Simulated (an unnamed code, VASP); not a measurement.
SiO2: VASP beside the unnamed code

```xyz
9
Lattice="5.0802 0.0000 0.0000 -2.5401 4.3996 0.0000 0.0000 0.0000 5.5584" Properties=species:S:1:pos:R:3 pbc="T T T"
Si   -1.2701    2.1998    1.8528
Si    1.2701    2.1998    3.7056
Si    2.5401    0.0000    0.0000
O     0.9570    3.4856    4.6320
O     2.5401    2.5716    2.7792
O     3.4971    0.9140    0.9264
O     1.5831    0.9140    4.6320
O     0.0000    1.8280    2.7792
O    -0.9570    3.4856    0.9264
```

Alike in both runs: task single point; functional PBEsol; k mesh 6 × 6 × 4; occupations gaussian, width 0.02 eV; no spin polarisation.

|  | VASP | unnamed code |
| --- | --- | --- |
| version | VASP 6.6.1 | unnamed code |
| potentials or method | VASP PAW PBE potentials, release 64 (Si, O) | scalar-relativistic, plane waves, PAW |
| plane-wave cutoff (eV) | 600 | 420 |
| valence electrons in the cell | 48 | 48 |

VASP gave:

* gap on the k mesh at the Fermi level (eV): 5.55
* least direct gap on the mesh (eV): 5.74
* pressure (GPa): 0.3

Problem. What did the unnamed code give for the same quantities?

Solution. gap on the k mesh at the Fermi level (eV): 5.55; least direct gap on the mesh (eV): 5.73; pressure (GPa): 0.0.

VASP's potentials were made for PBE, not for PBEsol.

How long it took:

- unnamed code: 20 s of wall time on 2 threads of an Arm Neoverse V1, started by `dft run input.yaml --threads 2 --pin off --max-ram 5120MiB --backend cpu --events-out ev --progress --plain --runs-dir out`.

Each run was timed once on a shared host, so it is rough. A time includes anything else that the run computed. The unnamed code was a development build. These times show the scale of the cost.
